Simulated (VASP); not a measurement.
# Mo in VASP: a series of runs, part 2 of 2

VASP 6.6.1.

## Step 3: Electric field gradients, PBE (xy shear strain of -3 %)

Input file INCAR:

```
PREC = Accurate
ENCUT = 520
EDIFF = 1E-8
ISMEAR = -1
SIGMA = 0.03
LREAL = False
LASPH = True
NELM = 100
ALGO = Normal
ISIF = 2
LWAVE = False
LCHARG = False
GGA = PE
LEFG = True
NBANDS = 13
```

Input file KPOINTS:

```
Automatic mesh
0
Gamma
  16 16 16
```

Input file POSCAR:

```
Mo
1.0
   -1.6037172796      1.6037172796      1.5800170242
    1.6037172796     -1.6037172796      1.5800170242
    1.5563167688      1.5563167688     -1.5800170242
Mo
1
Direct
    0.0000000000      0.0000000000      0.0000000000
```

Potentials or basis: VASP PAW PBE potentials, release 64 (Mo_sv).

Started as:

```
$ cat potpaw_PBE.64/Mo_sv/POTCAR > POTCAR
$ mpirun -np 1 vasp_std > vasp.out
```

OUTCAR:

```text
PREC = Accurate
   ENCUT = 520
   EDIFF = 1E-8
   ISMEAR = -1
   LREAL = False
   LASPH = True
   NELM = 100
   ISIF = 2
   GGA = PE

 ion  position               nearest neighbor table
   1  0.000  0.000  0.000-

  LATTYP: Found a face centered orthorhombic cell.
 ALAT       =     3.1600340484
 B/A-ratio  =     1.3930003589
 C/A-ratio  =     1.4354267658

  Lattice vectors:

 A1 = (  -0.0474005108,   3.1600340484,   0.0000000000)
 A2 = (  -1.6037172796,   1.6037172796,   1.5800170242)
 A3 = (   1.5563167688,   1.5563167688,   1.5800170242)

Analysis of symmetry for initial positions (statically):
=====================================================================
 Subroutine PRICEL returns:
 Original cell was already a primitive cell.

 Routine SETGRP: Setting up the symmetry group for a
 face centered orthorhombic supercell.

 Subroutine GETGRP returns: Found  8 space group operations
 (whereof  8 operations were pure point group operations)
 out of a pool of  8 trial point group operations.

The static configuration has the point symmetry D_2h.

Analysis of symmetry for dynamics (positions and initial velocities):
=====================================================================
 Subroutine PRICEL returns:
 Original cell was already a primitive cell.

 Routine SETGRP: Setting up the symmetry group for a
 face centered orthorhombic supercell.

 Subroutine GETGRP returns: Found  8 space group operations
 (whereof  8 operations were pure point group operations)
 out of a pool of  8 trial point group operations.

The dynamic configuration has the point symmetry D_2h.

[... 155 lines left out ...]
      3     -22.1093      2.00000
      4     -22.0686      2.00000
      5       5.2434      2.00000
      6      10.8671      2.00000
      7      11.0821      2.00000
      8      11.3430      2.00000
      9      14.1021      0.00000
     10      14.1269      0.00000
     11      27.0060      0.00000
     12      27.2715      0.00000
     13      27.5320      0.00000
[... 354 lines left out ...]
  band No.  band energies     occupation
      1     -48.8166      2.00000
      2     -22.2065      2.00000
      3     -22.1244      2.00000
      4     -22.0694      2.00000
      5       5.4098      2.00000
      6      10.7795      2.00000
      7      11.0441      2.00000
      8      11.4945      2.00000
      9      14.0226      0.00000
     10      14.1144      0.00000
     11      27.3164      0.00000
     12      27.5480      0.00000
     13      27.6349      0.00000

 [... further k-points ...]
[... 5 lines left out ...]
  --------------------------------------------------------------------------------------
  -------------------------------------------------------------------------------------
  Total        0.0630864      0.0630864      0.0769317      0.3187949      0.0000000      0.0000000
  in kB        6.4076467      6.4076467      7.8139051     32.3798159      0.0000000      0.0000000
  external PRESSURE =       6.8763995 kB  Pullay stress =       0.0000000 kB

 VOLUME and BASIS-vectors are now :
 -----------------------------------------------------------------------------
  energy-cutoff  :      520.00
  volume of cell :       15.77
      direct lattice vectors                 reciprocal lattice vectors
    -1.603717280  1.603717280  1.580017024     0.004747853  0.316523504  0.316452286
     1.603717280 -1.603717280  1.580017024     0.316523504  0.004747853  0.316452286
     1.556316769  1.556316769 -1.580017024     0.321271357  0.321271357  0.000000000

 POSITION                                       TOTAL-FORCE (eV/Angst)
 -----------------------------------------------------------------------------------
      0.00000      0.00000      0.00000        -0.000000      0.000000      0.000000
 -----------------------------------------------------------------------------------
    total drift:                               -0.000000      0.000000     -0.000000

  FREE ENERGIE OF THE ION-ELECTRON SYSTEM (eV)
  ---------------------------------------------------
  free  energy   TOTEN  =       -10.9359379243 eV

  energy  without entropy=      -10.9344727247  energy(sigma->0) =      -10.93520532

 Electric field gradients (V/A^2)
---------------------------------------------------------------------
 ion       V_xx      V_yy      V_zz      V_xy      V_xz      V_yz
---------------------------------------------------------------------
   1       0.139     0.139    -0.278     3.779     0.000     0.000
---------------------------------------------------------------------

 Electric field gradients after diagonalization (V/A^2)
 (convention: |V_zz| > |V_xx| > |V_yy|)
----------------------------------------------------------------------
 ion       V_xx      V_yy      V_zz     asymmetry (V_yy - V_xx)/ V_zz
----------------------------------------------------------------------
   1      -3.639    -0.278     3.918       0.858
----------------------------------------------------------------------

           NMR quadrupolar parameters

 Cq : quadrupolar parameter    Cq=e*Q*V_zz/h
 eta: asymmetry parameters     (V_yy - V_xx)/ V_zz
 Q  : nuclear electric quadrupole moment in mb (millibarn)
----------------------------------------------------------------------
 ion       Cq(MHz)       eta       Q (mb)
----------------------------------------------------------------------
   1       0.009       0.858       1.000
----------------------------------------------------------------------
```

It took 2.5 min on 1 thread of Intel Xeon 8259CL, shared host; peak memory 0.23 GiB.

What came out:

```yaml
Free_energy: -10.9359 eV
Pressure: 0.7 GPa
Band_gap_on_the_k_mesh: zero (bands 7 and 8 overlap by 4.88 eV)
Largest_electric_field_gradient_by_atom: Mo +3.9 V/Å²
```

Levels at points of the mesh, in eV from the Fermi level:
```csv
k point,band 5,band 6,band 7,band 8,band 9,band 10
"(0.00, 0.00, 0.00)",-7.20,-1.58,-1.37,-1.11,1.65,1.68
"(0.50, 0.00, 0.00)",-5.27,-3.36,1.59,1.68,2.29,4.67
"(0.50, 0.50, 0.00)",-5.25,-3.44,1.35,1.83,2.49,4.53
"(0.00, 0.00, 0.50)",-5.29,-3.28,1.54,1.84,2.09,4.86
"(0.50, 0.50, 0.50)",-5.37,-5.36,3.67,3.93,4.20,8.82
```

Electric field gradients, principal values (V/Å²):
```tsv
atom	least	middle	greatest (by size)
1 Mo	-0.278	-3.639	3.918
```

Caveat: the cell differs from its parent crystal (xy shear strain of -3 %); without QUAD_EFG the Cq values of the log hold for a quadrupole moment of 1 mb, not for the nuclei.

## Step 4: Electric field gradients, PBE (xy shear strain of -3 %)

Input file INCAR:

```
SYSTEM = Mo
PREC = Accurate
ENCUT = 520
EDIFF = 1E-8
ISMEAR = -1
SIGMA = 0.03
LREAL = .FALSE.
LASPH = .TRUE.
NELM = 100
ALGO = Normal
ISIF = 2
LWAVE = .FALSE.
LCHARG = .FALSE.
GGA = PE
LEFG = .TRUE.
NBANDS = 13
```

Input file KPOINTS:

```
regular mesh
0
G
  16 16 16
  0 0 0
```

POSCAR is that of step 3.

Potentials or basis: VASP PAW PBE potentials, release 64 (Mo_sv).

Started as:

```
$ cat potpaw_PBE.64/Mo_sv/POTCAR > POTCAR
$ mpirun -np 1 vasp_std > vasp.out
```

OUTCAR:

```text
SYSTEM = Mo
   PREC = Accurate
   ENCUT = 520
   EDIFF = 1E-8
   ISMEAR = -1
   LREAL = .FALSE.
   LASPH = .TRUE.
   NELM = 100
   ISIF = 2
   GGA = PE

 ion  position               nearest neighbor table
   1  0.000  0.000  0.000-

  LATTYP: Found a face centered orthorhombic cell.
 ALAT       =     3.1600340484
 B/A-ratio  =     1.3930003589
 C/A-ratio  =     1.4354267658

  Lattice vectors:

 A1 = (  -0.0474005108,   3.1600340484,   0.0000000000)
[... 591 lines left out ...]
    total drift:                               -0.000000      0.000000     -0.000000

  FREE ENERGIE OF THE ION-ELECTRON SYSTEM (eV)
  ---------------------------------------------------
  free  energy   TOTEN  =       -10.9359379243 eV

  energy  without entropy=      -10.9344727247  energy(sigma->0) =      -10.93520532

 Electric field gradients (V/A^2)
---------------------------------------------------------------------
 ion       V_xx      V_yy      V_zz      V_xy      V_xz      V_yz
---------------------------------------------------------------------
   1       0.139     0.139    -0.278     3.779     0.000     0.000
---------------------------------------------------------------------

 Electric field gradients after diagonalization (V/A^2)
 (convention: |V_zz| > |V_xx| > |V_yy|)
----------------------------------------------------------------------
 ion       V_xx      V_yy      V_zz     asymmetry (V_yy - V_xx)/ V_zz
----------------------------------------------------------------------
   1      -3.639    -0.278     3.918       0.858
----------------------------------------------------------------------

           NMR quadrupolar parameters

 Cq : quadrupolar parameter    Cq=e*Q*V_zz/h
 eta: asymmetry parameters     (V_yy - V_xx)/ V_zz
 Q  : nuclear electric quadrupole moment in mb (millibarn)
----------------------------------------------------------------------
 ion       Cq(MHz)       eta       Q (mb)
----------------------------------------------------------------------
   1       0.009       0.858       1.000
----------------------------------------------------------------------
```

OSZICAR:

```text
N       E                     dE             d eps       ncg     rms          rms(c)
DAV:   1     0.928200051701E+02    0.92820E+02   -0.80431E+03 16252   0.110E+03
DAV:   2    -0.104171259295E+02   -0.10324E+03   -0.99512E+02 18616   0.311E+02
DAV:   3    -0.115986917554E+02   -0.11816E+01   -0.11786E+01 17961   0.332E+01
DAV:   4    -0.116013663395E+02   -0.26746E-02   -0.26746E-02 18161   0.193E+00
DAV:   5    -0.116013837312E+02   -0.17392E-04   -0.17391E-04 18256   0.138E-01    0.144E+01
DAV:   6    -0.110168189310E+02    0.58456E+00   -0.72778E-01 16521   0.105E+01    0.387E+00
DAV:   7    -0.109393172723E+02    0.77502E-01   -0.14180E-01 18041   0.440E+00    0.959E-01
DAV:   8    -0.109358861877E+02    0.34311E-02   -0.42976E-03 16656   0.832E-01    0.174E-01
DAV:   9    -0.109359309908E+02   -0.44803E-04   -0.13779E-04 19106   0.148E-01    0.697E-02
DAV:  10    -0.109359375968E+02   -0.66060E-05   -0.15392E-05 16851   0.473E-02    0.251E-03
DAV:  11    -0.109359380412E+02   -0.44446E-06   -0.12491E-07 18966   0.400E-03    0.103E-03
DAV:  12    -0.109359378987E+02    0.14253E-06   -0.75708E-09 11383   0.112E-03    0.814E-05
DAV:  13    -0.109359379309E+02   -0.32179E-07   -0.66959E-10  8708   0.368E-04    0.625E-05
DAV:  14    -0.109359379243E+02    0.65777E-08   -0.10324E-10  8453   0.135E-04
   1 F= -.10935938E+02 E0= -.10935205E+02  d E =-.146520E-02
```

stdout:

```text
POSCAR found type information on POSCAR Mo
 POSCAR found :  1 types and       1 ions
 scaLAPACK will be used
 LDA part: xc-table for (Slater+PW92), standard interpolation
 POSCAR, INCAR and KPOINTS ok, starting setup
 FFT: planning ... GRIDC
 FFT: planning ... GRID_SOFT
 FFT: planning ... GRID
 WAVECAR not read
 entering main loop
ion   1
```

It took 2.4 min on 1 thread of Intel Xeon 8259CL, shared host; peak memory 0.23 GiB.

What came out:

| Property | Result |
| --- | --- |
| Free energy | -10.9359 eV |
| Pressure | 0.7 GPa |
| Band gap on the k mesh | zero (bands 7 and 8 overlap by 4.88 eV) |
| Largest electric field gradient by atom | Mo +3.9 V/Å² |

Levels at points of the mesh, in eV from the Fermi level:
```csv
k point,band 3,band 4,band 5,band 6,band 7,band 8,band 9,band 10,band 11,band 12
"(0.00, 0.00, 0.00)",-34.56,-34.52,-7.20,-1.58,-1.37,-1.11,1.65,1.68,14.56,14.82
"(0.50, 0.00, 0.00)",-35.00,-34.57,-5.27,-3.36,1.59,1.68,2.29,4.67,11.52,11.93
"(0.50, 0.50, 0.00)",-34.94,-34.54,-5.25,-3.44,1.35,1.83,2.49,4.53,11.15,12.17
"(0.00, 0.00, 0.50)",-35.05,-34.60,-5.29,-3.28,1.54,1.84,2.09,4.86,11.73,11.87
"(0.50, 0.50, 0.50)",-35.50,-35.44,-5.37,-5.36,3.67,3.93,4.20,8.82,8.99,9.19
```

Electric field gradients, principal values (V/Å²):
| atom | least | middle | greatest (by size) |
| --- | --- | --- | --- |
| 1 Mo | -0.278 | -3.639 | 3.918 |

Caveat: the cell differs from its parent crystal (xy shear strain of -3 %); without QUAD_EFG the Cq values of the log hold for a quadrupole moment of 1 mb, not for the nuclei.
